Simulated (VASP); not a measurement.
# HfBrF3 (Pm-3m) in VASP: notebook, part 2 of 2

VASP 6.6.1. The steps go on from the part before.

## (3) Single point, PBE

The input, INCAR:

```
SYSTEM = HfBrF3
ALGO     = Normal         ! electronic algorithm
EDIFF    = 1E-6           ! SCF threshold, eV
ENCUT    = 600            ! plane-wave cutoff, eV
GGA      = PE             ! functional
GGA_COMPAT= .False.      
ISIF     = 2              ! what is computed and relaxed
ISMEAR   = 0              ! smearing method
LASPH    = .True.         ! aspherical terms in the spheres
LCHARG   = .False.        ! write CHGCAR
LREAL    = .False.        ! projectors in reciprocal space
LWAVE    = .False.        ! write WAVECAR
NBANDS   = 27             ! bands
NELM     = 120            ! most SCF steps
PREC     = Accurate       ! precision mode
SIGMA    = 0.1            ! smearing width, eV
```

The input, KPOINTS:

```
k-points
0
Gamma
  4 4 4
  0 0 0
```

The input, POSCAR:

```
HfBrF3
1.0
    4.2217144321      0.0000000000      0.0000000000
    0.0000000000      4.2217144321      0.0000000000
    0.0000000000      0.0000000000      4.2217144321
Hf Br F
1 1 3
Direct
    0.0000000000      0.0000000000      0.0000000000
    0.5000000000      0.5000000000      0.5000000000
    0.0000000000      0.0000000000      0.5000000000
    0.0000000000      0.5000000000      0.0000000000
    0.5000000000      0.0000000000      0.0000000000
```

Potentials or basis: VASP PAW PBE potentials, release 64 (Hf_pv, Br, F).

The run is started by

```sh
cat potpaw_PBE.64/Hf_pv/POTCAR potpaw_PBE.64/Br/POTCAR potpaw_PBE.64/F/POTCAR > POTCAR
mpirun -np 1 vasp_std > vasp.out
```

OUTCAR:

```text
SYSTEM = HfBrF3
   EDIFF = 1E-6
   ENCUT = 600
   GGA = PE
   ISIF = 2
   ISMEAR = 0
   LASPH = .True.
   LREAL = .False.
   NELM = 120
   PREC = Accurate

 ion  position               nearest neighbor table
   1  0.000  0.000  0.000-   3 2.11   4 2.11   5 2.11   3 2.11   4 2.11   5 2.11
   2  0.500  0.500  0.500-
   3  0.000  0.000  0.500-   1 2.11   1 2.11
   4  0.000  0.500  0.000-   1 2.11   1 2.11
[... 486 lines left out ...]
  FORCE on cell =-STRESS in cart. coord.  units (eV):
  Direction    XX          YY          ZZ          XY          YZ          ZX
  --------------------------------------------------------------------------------------
  -------------------------------------------------------------------------------------
  Total       -0.9043474     -0.9043474     -0.9043474     -0.0000000     -0.0000000     -0.0000000
  in kB      -19.2565876    -19.2565876    -19.2565876     -0.0000000     -0.0000000     -0.0000000
  external PRESSURE =     -19.2565876 kB  Pullay stress =       0.0000000 kB

 VOLUME and BASIS-vectors are now :
 -----------------------------------------------------------------------------
  energy-cutoff  :      600.00
  volume of cell :       75.24
      direct lattice vectors                 reciprocal lattice vectors
     4.221714432  0.000000000  0.000000000     0.236870593  0.000000000  0.000000000
     0.000000000  4.221714432  0.000000000     0.000000000  0.236870593  0.000000000
     0.000000000  0.000000000  4.221714432     0.000000000  0.000000000  0.236870593

 POSITION                                       TOTAL-FORCE (eV/Angst)
 -----------------------------------------------------------------------------------
      0.00000      0.00000      0.00000         0.000000      0.000000      0.000000
      2.11086      2.11086      2.11086         0.000000      0.000000      0.000000
      0.00000      0.00000      2.11086         0.000000      0.000000      0.000000
      0.00000      2.11086      0.00000         0.000000      0.000000      0.000000
      2.11086      0.00000      0.00000         0.000000      0.000000      0.000000
 -----------------------------------------------------------------------------------
    total drift:                                0.000000      0.000000     -0.000000

  FREE ENERGIE OF THE ION-ELECTRON SYSTEM (eV)
  ---------------------------------------------------
  free  energy   TOTEN  =       -30.7631393552 eV

  energy  without entropy=      -30.7631390230  energy(sigma->0) =      -30.76313919
```

OSZICAR:

```text
N       E                     dE             d eps       ncg     rms          rms(c)
DAV:   1     0.263332829283E+03    0.26333E+03   -0.23072E+04   540   0.150E+03
DAV:   2    -0.208937925397E+02   -0.28423E+03   -0.27640E+03   653   0.352E+02
DAV:   3    -0.362440143000E+02   -0.15350E+02   -0.15287E+02   661   0.769E+01
DAV:   4    -0.363711003793E+02   -0.12709E+00   -0.12701E+00   658   0.770E+00
DAV:   5    -0.363721439416E+02   -0.10436E-02   -0.10435E-02   670   0.697E-01    0.384E+01
DAV:   6    -0.313798562213E+02    0.49923E+01   -0.10754E+01   580   0.277E+01    0.317E+01
DAV:   7    -0.308289408318E+02    0.55092E+00   -0.18507E+00   647   0.793E+00    0.214E+01
DAV:   8    -0.308855851821E+02   -0.56644E-01   -0.14203E+00   587   0.548E+00    0.384E+00
DAV:   9    -0.308844299391E+02    0.11552E-02   -0.36827E+00   552   0.577E+00    0.490E+00
DAV:  10    -0.307866293276E+02    0.97801E-01   -0.16317E-01   568   0.203E+00    0.570E-01
DAV:  11    -0.307661899181E+02    0.20439E-01   -0.60515E-02   601   0.861E-01    0.998E-01
DAV:  12    -0.307650462260E+02    0.11437E-02   -0.21064E-03   690   0.229E-01    0.858E-01
DAV:  13    -0.307631726213E+02    0.18736E-02   -0.10235E-02   596   0.319E-01    0.317E-01
DAV:  14    -0.307631424437E+02    0.30178E-04   -0.35856E-04   633   0.116E-01    0.620E-02
DAV:  15    -0.307631411319E+02    0.13117E-05   -0.36154E-05   610   0.283E-02    0.598E-02
DAV:  16    -0.307631453836E+02   -0.42517E-05   -0.18101E-05   637   0.164E-02    0.165E-02
DAV:  17    -0.307631391552E+02    0.62284E-05   -0.28203E-05   623   0.158E-02    0.139E-02
DAV:  18    -0.307631393552E+02   -0.20004E-06   -0.56663E-07   332   0.387E-03
   1 F= -.30763139E+02 E0= -.30763139E+02  d E =-.332167E-06
```

stdout:

```text
POSCAR found type information on POSCAR HfBrF
 POSCAR found :  3 types and       5 ions
 scaLAPACK will be used
 LDA part: xc-table for (Slater+PW92), standard interpolation
 POSCAR, INCAR and KPOINTS ok, starting setup
 FFT: planning ... GRIDC
 FFT: planning ... GRID_SOFT
 FFT: planning ... GRID
 WAVECAR not read
 entering main loop
```

It took 21 s on 1 thread of Intel Xeon (Emerald Rapids), shared host; peak memory 0.21 GiB.

What came out:

```
Free energy            : -30.7631 eV
Pressure               : -1.9 GPa
Band gap on the k mesh : 0.62 eV
```

Levels at points of the mesh, in eV from the valence-band top:
| k point | band 17 | band 18 | band 19 | band 20 | band 21 | band 22 |
| --- | --- | --- | --- | --- | --- | --- |
| (0.00, 0.00, 0.00) | 0.00 | 0.00 | 0.00 | 0.62 | 0.62 | 0.62 |
| (0.50, 0.00, 0.00) | -1.59 | -0.34 | -0.34 | 0.70 | 2.08 | 2.08 |
| (0.50, 0.50, 0.00) | -0.79 | -0.79 | -0.52 | 1.82 | 1.82 | 2.75 |
| (0.50, 0.50, 0.50) | -0.26 | -0.26 | -0.26 | 2.88 | 2.88 | 2.88 |

Caveat: semilocal functionals underestimate gaps, and a narrow one can read as zero; spin-orbit coupling is left out, which moves the levels of the heavy elements. A k mesh can miss the band edges.
